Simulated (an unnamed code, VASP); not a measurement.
**TaN in VASP and in the unnamed code**

File INCAR:

```
SYSTEM = TaN
PREC     = Accurate       ! precision mode
ENCUT    = 700            ! plane-wave cutoff, eV
EDIFF    = 1E-6           ! SCF threshold, eV
ISMEAR   = 0              ! smearing method
SIGMA    = 0.05           ! smearing width, eV
LREAL    = .False.        ! projectors in reciprocal space
LASPH    = .True.         ! aspherical terms in the spheres
NELM     = 200            ! most SCF steps
ALGO     = Normal         ! electronic algorithm
ISIF     = 2              ! what is computed and relaxed
LWAVE    = .False.        ! write WAVECAR
LCHARG   = .False.        ! write CHGCAR
ISPIN    = 2              ! spin polarisation
MAGMOM   = 0 0 0.02 0 0 0 ! initial moments
LORBIT   = 11             ! projections on sites
LMAXMIX  = 4              ! l up to which the mixer works
LDAU     = .True.         ! DFT+U
LDAUTYPE = 2            
LDAUL    = 2 -1           ! shell
LDAUU    = 6 0            ! U, eV
LDAUJ    = 0 0          
LDAUPRINT= 1            
GGA      = PE             ! functional
NBANDS   = 40             ! bands
GGA_COMPAT= .False.
```

File KPOINTS:

```
regular mesh
0
Gamma
  4 4 6
  0 0 0
```

File POSCAR:

```
TaN
1.0
    5.1960001500      0.0000000000      0.0000000000
   -2.5980000800      4.4998681300      0.0000000000
    0.0000000000      0.0000000000      2.9109996000
Ta N
3 3
Direct
    0.3333333333      0.6666666667      0.5000000000
    0.6666666667      0.3333333333      0.5000000000
    0.0000000000      0.0000000000      0.0000000000
    0.3928500000      0.0000000000      0.0000000000
    0.6071500000      0.6071500000      0.0000000000
    0.0000000000      0.3928500000      0.0000000000
```

Input for the unnamed code:

```yaml
crystal:
  lattice:
    - [5.19600015, 0.0, 0.0]
    - [-2.59800008, 4.49986813, 0.0]
    - [0.0, 0.0, 2.9109996]
  atoms:
    - { symbol: Ta, position: [0.3333333333, 0.6666666667, 0.5], spin: 2.0 }
    - { symbol: Ta, position: [0.6666666667, 0.3333333333, 0.5], spin: 2.0 }
    - { symbol: Ta, position: [0.0, 0.0, 0.0], spin: 2.0 }
    - { symbol: "N", position: [0.39285, 0.0, 0.0] }
    - { symbol: "N", position: [0.60715, 0.60715, 0.0] }
    - { symbol: "N", position: [0.0, 0.39285, 0.0] }
basis:
  ecutwfc: 420
  ecutrho_ratio: 4
kpoints:
  mp_grid: { grid: [4, 4, 6] }
hamiltonian:
  xc: pbe
  hubbard:
    sites:
      - { site: 0, l: d, u_eff: 6.0, starting_ns: [{ spin: up, occupation_matrix: s0up }, { spin: down, occupation_matrix: s0down }] }
      - { site: 1, l: d, u_eff: 6.0, starting_ns: [{ spin: up, occupation_matrix: s1up }, { spin: down, occupation_matrix: s1down }] }
      - { site: 2, l: d, u_eff: 6.0, starting_ns: [{ spin: up, occupation_matrix: s2up }, { spin: down, occupation_matrix: s2down }] }
    occupation_matrices:
      s0up:
        matrix:
          - [0.02, 0.0, 0.0, 0.0, 0.0]
          - [0.0, 0.97, 0.0, 0.0, 0.0]
          - [0.0, 0.0, 0.02, 0.0, 0.0]
          - [0.0, 0.0, 0.0, 0.97, 0.0]
          - [0.0, 0.0, 0.0, 0.0, 0.02]
      s0down:
        matrix:
          - [0.02, 0.0, 0.0, 0.0, 0.0]
          - [0.0, 0.02, 0.0, 0.0, 0.0]
          - [0.0, 0.0, 0.02, 0.0, 0.0]
          - [0.0, 0.0, 0.0, 0.02, 0.0]
          - [0.0, 0.0, 0.0, 0.0, 0.02]
      s1up:
        matrix:
          - [0.02, 0.0, 0.0, 0.0, 0.0]
          - [0.0, 0.02, 0.0, 0.0, 0.0]
          - [0.0, 0.0, 0.97, 0.0, 0.0]
          - [0.0, 0.0, 0.0, 0.02, 0.0]
          - [0.0, 0.0, 0.0, 0.0, 0.97]
      s1down:
        matrix:
          - [0.02, 0.0, 0.0, 0.0, 0.0]
          - [0.0, 0.02, 0.0, 0.0, 0.0]
          - [0.0, 0.0, 0.02, 0.0, 0.0]
          - [0.0, 0.0, 0.0, 0.02, 0.0]
          - [0.0, 0.0, 0.0, 0.0, 0.02]
      s2up:
        matrix:
          - [0.97, 0.0, 0.0, 0.0, 0.0]
          - [0.0, 0.97, 0.0, 0.0, 0.0]
          - [0.0, 0.0, 0.02, 0.0, 0.0]
          - [0.0, 0.0, 0.0, 0.02, 0.0]
          - [0.0, 0.0, 0.0, 0.0, 0.02]
      s2down:
        matrix:
          - [0.02, 0.0, 0.0, 0.0, 0.0]
          - [0.0, 0.02, 0.0, 0.0, 0.0]
          - [0.0, 0.0, 0.02, 0.0, 0.0]
          - [0.0, 0.0, 0.0, 0.02, 0.0]
          - [0.0, 0.0, 0.0, 0.0, 0.02]
    ns_hold: { iters: 12 }
scf:
  occupations: { method: gaussian, width: 0.05 }
  lower_state_search: "off"
  max_iter: 150
output:
  forces: true
  stress: true
  eigenvalues: true
  populations: true
  hubbard: { sites: [{ site: 0, l: d }, { site: 1, l: d }, { site: 2, l: d }] }
  write_density: true
  write_potential: true
  elf: true
  volumetric_format: npy
magnetization:
  spin_polarized: true
```

Alike in both runs: task single point; functional PBE; k mesh 4 × 4 × 6; occupations gaussian, width 0.05 eV; collinear spin; Hubbard terms Ta d U = 6.0 eV.

```csv
,VASP,unnamed code
version,VASP 6.6.1,unnamed code
potentials or method,"VASP PAW PBE potentials, release 64 (Ta_sv_GW, N)","scalar-relativistic, plane waves, PAW"
plane-wave cutoff (eV),700,420
valence electrons in the cell,54,54
```

The unnamed code gave:

* gap on the k mesh at the Fermi level (eV): none
* pressure (GPa): 11.1
* traceless stress, the component that is largest in VASP (GPa): 0.65
* rms of the force components (eV/Å): 0.012
* net moment per atom (μB): 0.01

Problem. What did VASP give for the same quantities?

Solution. gap on the k mesh at the Fermi level (eV): none; pressure (GPa): 24.4; traceless stress, the component that is largest in VASP (GPa): 2.50; rms of the force components (eV/Å): 0.184; net moment per atom (μB): 0.00.

The programs project onto different local orbitals, so the same U acts differently, and such runs can settle in different states. Atom by atom the forces differ by 0.196 eV/Å (rms over components). A gap of «none» marks a metal or a gap that the smearing closes. The unnamed code's warnings: filled band counts differ across k points, seeded moment not kept, specified occupation not kept, symmetry narrowed by occupation matrices.

Spin-orbit coupling is off throughout.

Run times:

|  | VASP | unnamed code |
| --- | --- | --- |
| wall time | not given | 28 s |
| run on | 1 core | 4 threads |
| processor | Intel Xeon 6975P-C (Granite Rapids) | Arm Neoverse V2 |
| launch command | `mpirun -np 1 vasp_std > vasp.out` | `dft run input.yaml --threads 4 --pin off --max-ram 6144MiB --backend cpu --events-out ev --progress --plain --runs-dir out` |

Each run was timed once on a shared host, so it is rough. A run may also have computed things that aren't shown. The unnamed code was a development build. These times show the scale of the cost.
